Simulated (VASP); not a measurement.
# BeTe (P1) in VASP: further runs

BeTe is run at these levels: PBE; tasks: single point.

All numbers are computed with VASP 6.6.1; they aren't measurements. Logs are shortened: lines on timing, memory, paths and dates and some standing lists are left out, and cuts for length are marked.

## (1) The cell of the first run

The typed cell holds 16 atoms: a = 8.074 Å, b = 8.074 Å, c = 8.074 Å, α = 60.00°, β = 60.00°, γ = 60.00°.

## (2) Single point, PBE

The input, INCAR:

```
SYSTEM = BeTe
  PREC = Accurate
  ENCUT = 520
  EDIFF = 1E-6
  ISMEAR = -1
  SIGMA = 0.02
  LREAL = Auto
  LASPH = .TRUE.
  NELM = 60
  ALGO = Normal
  ISIF = 2
  LWAVE = .FALSE.
  LCHARG = .FALSE.
  GGA = PE
  NBANDS = 46
```

The input, KPOINTS:

```
Automatic mesh
0
G
  2 2 2
  0 0 0
```

The input, POSCAR:

```
BeTe
1.0
    0.0000000000      5.7092280000      5.7092280000
    5.7092280000      0.0000000000      5.7092280000
    5.7092280000      5.7092280000      0.0000000000
Be Te
8 8
Direct
    0.0068585455      0.0025705752     -0.0069830807
    0.0051239852     -0.0138025667      0.5129835417
    0.0010116955      0.4927710016      0.0131972309
   -0.0127154670      0.5100634447      0.4969506385
    0.5069518156     -0.0000109472     -0.0094355139
    0.4962660451      0.0095774770      0.5020642020
    0.5107774641      0.5105583452     -0.0229864703
    0.4848958563      0.4883721582      0.5182646410
    0.1211357297      0.1220398800      0.1309326760
    0.1216268644      0.1307273943      0.6222570722
    0.1284806808      0.6235082046      0.1208236035
    0.1223781044      0.6117447928      0.6411128615
    0.6238312781      0.1234559208      0.1260737879
    0.6264624569      0.1222245810      0.6232247162
    0.6127827615      0.6315926602      0.1361936325
    0.6247527687      0.6418990448      0.6107174210
```

Potentials or basis: VASP PAW PBE potentials, release 64 (Be, Te).

The run is started by

```sh
> cat potpaw_PBE.64/Be/POTCAR potpaw_PBE.64/Te/POTCAR > POTCAR
> mpirun -np 1 vasp_std > vasp.out
```

OUTCAR:

```text
SYSTEM = BeTe
   PREC = Accurate
   ENCUT = 520
   EDIFF = 1E-6
   ISMEAR = -1
   LREAL = Auto
   LASPH = .TRUE.
   NELM = 60
   ISIF = 2
   GGA = PE

 ion  position               nearest neighbor table
   1  0.007  0.003  0.993-  10 2.44   9 2.45  11 2.50  13 2.53
   2  0.005  0.986  0.513-  10 2.45  12 2.47  14 2.50   9 2.52
   3  0.001  0.493  0.013-  11 2.41   9 2.44  12 2.45  15 2.56
   4  0.987  0.510  0.497-  16 2.39  11 2.48  10 2.50  12 2.52
   5  0.507  1.000  0.991-  14 2.42  15 2.43  13 2.48   9 2.54
   6  0.496  0.010  0.502-  14 2.40  16 2.43  10 2.47  13 2.48
[... 8 lines left out ...]
  15  0.613  0.632  0.136-   5 2.43   8 2.52   7 2.53   3 2.56
  16  0.625  0.642  0.611-   4 2.39   7 2.42   6 2.43   8 2.56

  LATTYP: Found a face centered cubic cell.
 ALAT       =    11.4184560000

  Lattice vectors:

 A1 = (   0.0000000000,   5.7092280000,   5.7092280000)
 A2 = (   5.7092280000,   0.0000000000,   5.7092280000)
 A3 = (   5.7092280000,   5.7092280000,   0.0000000000)

Analysis of symmetry for initial positions (statically):
=====================================================================
 Subroutine PRICEL returns:
 Original cell was already a primitive cell.

 Routine SETGRP: Setting up the symmetry group for a
 face centered cubic supercell.

 Subroutine GETGRP returns: Found  1 space group operations
 (whereof  1 operations were pure point group operations)
 out of a pool of 48 trial point group operations.

The static configuration has the point symmetry C_1 .

Analysis of symmetry for dynamics (positions and initial velocities):
=====================================================================
 Subroutine PRICEL returns:
 Original cell was already a primitive cell.

 Routine SETGRP: Setting up the symmetry group for a
 face centered cubic supercell.

 Subroutine GETGRP returns: Found  1 space group operations
 (whereof  1 operations were pure point group operations)
 out of a pool of 48 trial point group operations.

The dynamic configuration has the point symmetry C_1 .

 Subroutine INISYM returns: Found  1 space group operations
 (whereof  1 operations are pure point group operations),
 and found     1 'primitive' translations

----------------------------------------------------------------------------------------

                                     Primitive cell

  volume of cell :     372.1878

  direct lattice vectors                    reciprocal lattice vectors
     0.000000000  5.709228000  5.709228000    -0.087577515  0.087577515  0.087577515
     5.709228000  0.000000000  5.709228000     0.087577515 -0.087577515  0.087577515
     5.709228000  5.709228000  0.000000000     0.087577515  0.087577515 -0.087577515

  length of vectors
     8.074067668  8.074067668  8.074067668     0.151688705  0.151688705  0.151688705

  position of ions in fractional coordinates (direct lattice)
     0.006858546  0.002570575  0.993016919
     0.005123985  0.986197433  0.512983542
     0.001011695  0.492771002  0.013197231
     0.987284533  0.510063445  0.496950639
     0.506951816  0.999989053  0.990564486
     0.496266045  0.009577477  0.502064202
[... 8 lines left out ...]
     0.612782761  0.631592660  0.136193633
     0.624752769  0.641899045  0.610717421

  ion indices of the primitive-cell ions
   primitive index   ion index
                 1           1
                 2           2
                 3           3
                 4           4
                 5           5
                 6           6
[... 8 lines left out ...]
                15          15
                16          16

----------------------------------------------------------------------------------------

 KPOINTS: Automatic mesh

Automatic generation of k-mesh.
 Grid dimensions read from file:
 generate k-points for:    2    2    2

 Generating k-lattice:

  Cartesian coordinates                     Fractional coordinates (reciprocal lattice)
    -0.043788757  0.043788757  0.043788757     0.500000000  0.000000000  0.000000000
     0.043788757 -0.043788757  0.043788757     0.000000000  0.500000000  0.000000000
     0.043788757  0.043788757 -0.043788757     0.000000000  0.000000000  0.500000000

  Length of vectors
     0.075844353  0.075844353  0.075844353

  Shift w.r.t. Gamma in fractional coordinates (k-lattice)
     0.000000000  0.000000000  0.000000000

 Subroutine IBZKPT returns following result:
 ===========================================

 Found      8 irreducible k-points:

 Following reciprocal coordinates:
            Coordinates               Weight
  0.000000  0.000000  0.000000      1.000000
  0.500000  0.000000  0.000000      1.000000
  0.000000  0.500000  0.000000      1.000000
  0.000000  0.000000  0.500000      1.000000
  0.500000  0.500000  0.500000      1.000000
  0.500000  0.500000  0.000000      1.000000
  0.000000  0.500000  0.500000      1.000000
  0.500000  0.000000  0.500000      1.000000
   k-points           NKPTS =      8   k-points in BZ     NKDIM =      8   number of bands    NBANDS=     46
   number of dos      NEDOS =    301   number of ions     NIONS =     16
   total plane-waves  NPLWV = 216000
   dimension x,y,z NGX =    60 NGY =   60 NGZ =   60
   dimension x,y,z NGXF=   120 NGYF=  120 NGZF=  120
   ions per type =               8   8
   NGX,Y,Z   is equivalent  to a cutoff of  12.35, 12.35, 12.35 a.u.
   NGXF,Y,Z  is equivalent  to a cutoff of  24.71, 24.71, 24.71 a.u.
 SYSTEM =  BeTe
   PREC   = accura    normal or accurate (medium, high low for compatibility)
   ISTART =      0    job   : 0-new  1-cont  2-samecut
   ICHARG =      2    charge: 1-file 2-atom 10-const
   ISPIN  =      1    spin polarized calculation?
   LNONCOLLINEAR =      F non collinear calculations
   LSORBIT =      F    spin-orbit coupling
   LASPH  =      T    aspherical Exc in radial PAW
   ENCUT  =  520.0 eV  38.22 Ry    6.18 a.u.  15.01 15.01 15.01*2*pi/ulx,y,z
   NELM   =     60;   NELMIN=  2; NELMDL= -5     # of ELM steps
   EDIFF  = 0.1E-05   stopping-criterion for ELM
   LREAL  =      T    real-space projection
   EDIFFG = 0.1E-04   stopping-criterion for IOM
   NSW    =      0    number of steps for IOM
   IBRION =     -1    ionic relax: 0-MD 1-quasi-New 2-CG
   NFREE  =      0    steps in history (QN), initial steepest desc. (CG)
   ISIF   =      2    stress and relaxation
   ISYM   =      2    0-nonsym 1-usesym 2-fastsym
   POTIM  = 0.5000    time-step for ionic-motion
   TEBEG  =    0.0;   TEEND  =   0.0 temperature during run
   PSTRESS=    0.0 pullay stress
   NELECT =      64.0000    total number of electrons
   NUPDOWN=      -1.0000    fix difference up-down
   EMIN   =  10.00;   EMAX   =-10.00  energy-range for DOS
   EFERMI =   0.00;   METHOD = LEGACY
   ISMEAR =    -1;   SIGMA  =   0.02  broadening in eV -4-tet -1-fermi 0-gaus
   EFERMI_NEDOS =   21; number of points for ismear=-14 and -15
   IALGO  =     38    algorithm
   IMIX   =      4    mixing-type and parameters
     AMIX     =   0.40;   BMIX     =  1.00
     AMIX_MAG =   1.60;   BMIX_MAG =  1.00
  volume/ion in A,a.u.               =      23.26       156.98
  Fermi-wavevector in a.u.,A,eV,Ry     =   0.910362  1.720335 11.275949  0.828759
  Thomas-Fermi vector in A             =   2.034515
   LORBIT       =      0    0 simple, 1 ext, 2 COOP (PROOUT), +10 PAW based schemes
   GGA     = PE    functional components
   LHFCALC =     F    Hartree Fock is set to
   AEXX    =    0.0000 exact exchange contribution
   IVDW    =     0    specifies the selected vdW correction
   LEPSILON=     F    determine dielectric tensor
   LRPA    =     F    only Hartree local field effects (RPA)
 non-spin polarized calculation
  energy-cutoff  :      520.00
  volume of cell :      372.19
 maximum number of plane-waves:     10086
   NGX = 29   NGY = 29   NGZ = 29

 number of electron      63.9999999 magnetization

 Free energy of the ion-electron system (eV)
  ---------------------------------------------------
  ext. energy  EPLUGINS =         0.00000000
  ---------------------------------------------------
  free energy    TOTEN  =       -60.09361958 eV

  energy without entropy =      -60.09361958  energy(sigma->0) =      -60.09361958

 E-fermi :   5.2502     XC(G=0):  -8.8822

 val. band max:        4.7603608030   @ k =   0.0000   0.0000   0.0000
 cond. band min:       6.6316294376   @ k =   0.0000   0.0000   0.0000
 fundamental gap:      1.8712686347
 Fermi energy:         5.2501573005

 k-point     1 :       0.0000    0.0000    0.0000
  band No.  band energies     occupation
      1      -7.3844      2.00000
      2      -6.2263      2.00000
      3      -6.1783      2.00000
      4      -6.1085      2.00000
      5      -6.0662      2.00000
      6      -5.6816      2.00000
[... 36 lines left out ...]
     43       8.1803      0.00000
     44       8.2774      0.00000

 k-point     2 :       0.5000    0.0000    0.0000
  band No.  band energies     occupation
      1      -6.8886      2.00000
      2      -6.8555      2.00000
      3      -6.1167      2.00000
      4      -6.0093      2.00000
      5      -5.9196      2.00000
      6      -5.8710      2.00000
[... 36 lines left out ...]
     43       9.1617      0.00000
     44       9.2421      0.00000

 k-point     3 :       0.0000    0.5000    0.0000
  band No.  band energies     occupation
      1      -6.8867      2.00000
      2      -6.8554      2.00000
      3      -6.0780      2.00000
      4      -6.0568      2.00000
      5      -5.9249      2.00000
      6      -5.8922      2.00000
[... 224 lines left out ...]
     43       9.9231      0.00000
     44       9.9914      0.00000

 k-point     8 :       0.5000    0.0000    0.5000
  band No.  band energies     occupation
      1      -6.7680      2.00000
      2      -6.6432      2.00000
      3      -6.2725      2.00000
      4      -6.2320      2.00000
      5      -6.1449      2.00000
      6      -6.0637      2.00000
[... 36 lines left out ...]
     43       9.9761      0.00000
     44      10.0429      0.00000
 [bands above 44 left out]

------------------------ aborting loop because EDIFF is reached ----------------------------------------

  FORCE on cell =-STRESS in cart. coord.  units (eV):
  Direction    XX          YY          ZZ          XY          YZ          ZX
  --------------------------------------------------------------------------------------
  -------------------------------------------------------------------------------------
  Total       -1.3374095     -1.4042839     -1.4981530      0.0640709     -0.0760324      0.1917423
  in kB       -5.7572202     -6.0450979     -6.4491816      0.2758095     -0.3273008      0.8254038
  external PRESSURE =      -6.0838332 kB  Pullay stress =       0.0000000 kB

 VOLUME and BASIS-vectors are now :
 -----------------------------------------------------------------------------
  energy-cutoff  :      520.00
  volume of cell :      372.19
      direct lattice vectors                 reciprocal lattice vectors
     0.000000000  5.709228000  5.709228000    -0.087577515  0.087577515  0.087577515
     5.709228000  0.000000000  5.709228000     0.087577515 -0.087577515  0.087577515
     5.709228000  5.709228000  0.000000000     0.087577515  0.087577515 -0.087577515

 POSITION                                       TOTAL-FORCE (eV/Angst)
 -----------------------------------------------------------------------------------
      5.68404      5.70852      0.05383         0.164092     -0.052043     -0.391224
      8.55917      2.95799      5.65968        -0.139965     -0.298922      0.121544
      2.88869      0.08112      2.81912         0.145854     -0.342704     -0.297027
      5.74927      8.47384      8.54870        -0.295633      0.400127      0.282677
     11.36452      8.54966      8.60347         0.494691      0.080017     -0.311647
      2.92108      5.69969      2.88798        -0.231183     -0.394097     -0.033724
[... 8 lines left out ...]
      4.38347      4.27608      7.10442        -0.639346      0.121122     -0.077323
      7.15147      7.05358      7.23160        -0.101713     -0.015131     -0.642652
 -----------------------------------------------------------------------------------
    total drift:                                0.010746     -0.000062     -0.001632

  FREE ENERGIE OF THE ION-ELECTRON SYSTEM (eV)
  ---------------------------------------------------
  free  energy   TOTEN  =       -60.0936195793 eV

  energy  without entropy=      -60.0936195793  energy(sigma->0) =      -60.09361958
```

Run time: 3.6 min. Hardware: 1 thread of Intel Xeon Platinum 8488C (Sapphire Rapids), shared host; peak memory 0.5 GiB.

What came out:

```
Free energy            : -60.0936 eV
Pressure               : -0.6 GPa
Largest force          : 0.777 eV/Å
Band gap on the k mesh : 1.87 eV
```

Forces on the atoms (eV/Å):
```
Be   0.164 -0.052 -0.391
Be  -0.140 -0.299  0.122
Be   0.146 -0.343 -0.297
Be  -0.296  0.400  0.283
Be   0.495  0.080 -0.312
Be  -0.231 -0.394 -0.034
Be   0.370  0.474 -0.447
Be  -0.080 -0.071  0.769
Te  -0.124  0.299  0.086
Te   0.079  0.031  0.026
Te   0.171  0.128  0.315
Te   0.135 -0.447 -0.090
Te  -0.028 -0.223  0.535
Te   0.079  0.310  0.155
Te  -0.639  0.121 -0.077
Te  -0.102 -0.015 -0.643
```

Caveat: the k points lie up to 0.48 Å⁻¹ apart; the atoms stand as in a frame of molecular dynamics; spin-orbit coupling is left out, which moves the levels of the heavy elements.

## (3) Single point, PBE

This run uses another cell than the first one, of 23.33 Å³/atom.

The input, INCAR:

```
SYSTEM = BeTe
PREC     = Accurate       ! precision mode
ENCUT    = 520            ! plane-wave cutoff, eV
EDIFF    = 1E-7           ! SCF threshold, eV
ISMEAR   = -1             ! smearing method
SIGMA    = 0.02           ! smearing width, eV
LREAL    = Auto         
LASPH    = .True.         ! aspherical terms in the spheres
NELM     = 60             ! most SCF steps
ALGO     = Normal         ! electronic algorithm
ISIF     = 2              ! what is computed and relaxed
LWAVE    = .False.        ! write WAVECAR
LCHARG   = .False.        ! write CHGCAR
GGA      = PE             ! functional
NBANDS   = 46             ! bands
```

The input, KPOINTS:

```
Automatic mesh
0
Gamma
  2 2 2
  0 0 0
```

The input, POSCAR:

```
BeTe
1.0
    0.0000000000      5.7145280000      5.7145280000
    5.7145280000      0.0000000000      5.7145280000
    5.7145280000      5.7145280000      0.0000000000
Be Te
8 8
Direct
   -0.0116383190      0.0033534703     -0.0006781837
    0.0049045170      0.0019777661      0.4958537258
   -0.0113730303      0.4942060832      0.0180328979
   -0.0003721217      0.4926426994      0.4974327714
    0.4958540758     -0.0056039624      0.0042416452
    0.4941681973      0.0158380535      0.4901015447
    0.5027097601      0.5070674253     -0.0056793842
    0.4927293208      0.5123410892      0.4998023459
    0.1199120032      0.1162133601      0.1344603614
    0.1207315810      0.1349439534      0.6174361207
    0.1330948943      0.6232993346      0.1180695064
    0.1206900202      0.6117249754      0.6456026639
    0.6200031744      0.1275278553      0.1245402070
    0.6296563776      0.1192579685      0.6219572290
    0.6117213880      0.6311476643      0.1349338038
    0.6241305494      0.6429375269      0.6046717244
```

Potentials or basis: VASP PAW PBE potentials, release 64 (Be, Te).

The run is started by

```sh
> cat potpaw_PBE.64/Be/POTCAR potpaw_PBE.64/Te/POTCAR > POTCAR
> mpirun -np 1 vasp_std > vasp.out
```

OUTCAR:

```text
SYSTEM = BeTe
   PREC = Accurate
   ENCUT = 520
   EDIFF = 1E-7
   ISMEAR = -1
   LREAL = Auto
   LASPH = .True.
   NELM = 60
   ISIF = 2
   GGA = PE

 ion  position               nearest neighbor table
   1  0.988  0.003  0.999-  13 2.43   9 2.51  11 2.51  10 2.52
   2  0.005  0.002  0.496-   9 2.39  10 2.44  14 2.48  12 2.58
   3  0.989  0.494  0.018-  12 2.46  11 2.47  15 2.49   9 2.50
   4  1.000  0.493  0.497-  10 2.36  16 2.48  11 2.50  12 2.57
   5  0.496  0.994  0.004-  15 2.40   9 2.48  13 2.49  14 2.52
   6  0.494  0.016  0.490-  13 2.41  14 2.45  16 2.46  10 2.46
[... 594 lines left out ...]
  Total       -1.6088526     -1.6709287     -1.7646922      0.0653936     -0.1202921     -0.0952265
  in kB       -6.9064638     -7.1729433     -7.5754504      0.2807208     -0.5163885     -0.4087872
  external PRESSURE =      -7.2182859 kB  Pullay stress =       0.0000000 kB

 VOLUME and BASIS-vectors are now :
 -----------------------------------------------------------------------------
  energy-cutoff  :      520.00
  volume of cell :      373.23
      direct lattice vectors                 reciprocal lattice vectors
     0.000000000  5.714528000  5.714528000    -0.087496290  0.087496290  0.087496290
     5.714528000  0.000000000  5.714528000     0.087496290 -0.087496290  0.087496290
     5.714528000  5.714528000  0.000000000     0.087496290  0.087496290 -0.087496290

 POSITION                                       TOTAL-FORCE (eV/Angst)
 -----------------------------------------------------------------------------------
      5.72982     11.35867      5.66718        -0.172051      0.278512      0.157452
      2.84487      2.86160      0.03933         0.006474      0.260102     -0.637213
      2.92720      5.75259      8.47369        -0.136550      0.040981      0.133665
      5.65781      8.55500      8.52762         0.497971     -0.232272      0.603868
      5.70674      2.85781      8.51608         0.120073     -0.302954      0.343186
      2.89121      5.62464      2.91445         0.015978      0.244794     -0.093098
[... 8 lines left out ...]
      4.37779      4.26678      7.10241        -0.578883      0.082534      0.037733
      7.12950      7.02203      7.24070         0.235747      0.624041     -0.337570
 -----------------------------------------------------------------------------------
    total drift:                                0.008139      0.018070      0.005497

  FREE ENERGIE OF THE ION-ELECTRON SYSTEM (eV)
  ---------------------------------------------------
  free  energy   TOTEN  =       -60.0839839679 eV

  energy  without entropy=      -60.0839839678  energy(sigma->0) =      -60.08398397
```

It took 3.7 min on 1 thread of Intel Xeon Platinum 8488C (Sapphire Rapids), shared host; peak memory 0.5 GiB.

Results:

```yaml
Free_energy: -60.0840 eV
Pressure: -0.7 GPa
Largest_force: 0.816 eV/Å
Band_gap_on_the_k_mesh: 1.88 eV
```

Forces on the atoms (eV/Å):
```
Be  -0.172  0.279  0.157
Be   0.006  0.260 -0.637
Be  -0.137  0.041  0.134
Be   0.498 -0.232  0.604
Be   0.120 -0.303  0.343
Be   0.016  0.245 -0.093
Be  -0.272 -0.157  0.045
Be  -0.124  0.304 -0.549
Te  -0.189 -0.374  0.284
Te  -0.105  0.449 -0.441
Te   0.362 -0.154 -0.224
Te  -0.111 -0.590  0.244
Te  -0.078 -0.385  0.270
Te   0.528 -0.089  0.164
Te  -0.579  0.083  0.038
Te   0.236  0.624 -0.338
```

Levels at points of the mesh, in eV from the valence-band top:
```tsv
k point	band 29	band 30	band 31	band 32	band 33	band 34	band 35	band 36
(0.00, 0.00, 0.00)	-0.95	-0.11	-0.05	0.00	1.88	1.96	2.15	2.58
(0.50, 0.00, 0.00)	-0.74	-0.68	-0.66	-0.58	2.78	2.82	2.91	2.96
(0.00, 0.50, 0.00)	-0.75	-0.72	-0.69	-0.60	2.78	2.80	2.89	2.97
(0.00, 0.00, 0.50)	-0.79	-0.71	-0.65	-0.53	2.78	2.82	2.89	2.96
(0.50, 0.50, 0.50)	-0.81	-0.78	-0.60	-0.50	2.79	2.80	2.89	2.93
(0.50, 0.50, 0.00)	-1.30	-1.27	-1.08	-0.98	2.53	2.60	3.55	3.56
(0.00, 0.50, 0.50)	-1.25	-1.19	-1.15	-1.06	2.57	2.61	3.58	3.62
(0.50, 0.00, 0.50)	-1.29	-1.19	-1.13	-1.05	2.56	2.60	3.57	3.61
```

Caveat: the k points lie up to 0.48 Å⁻¹ apart; the atoms stand as in a frame of molecular dynamics; spin-orbit coupling is left out, which moves the levels of the heavy elements.
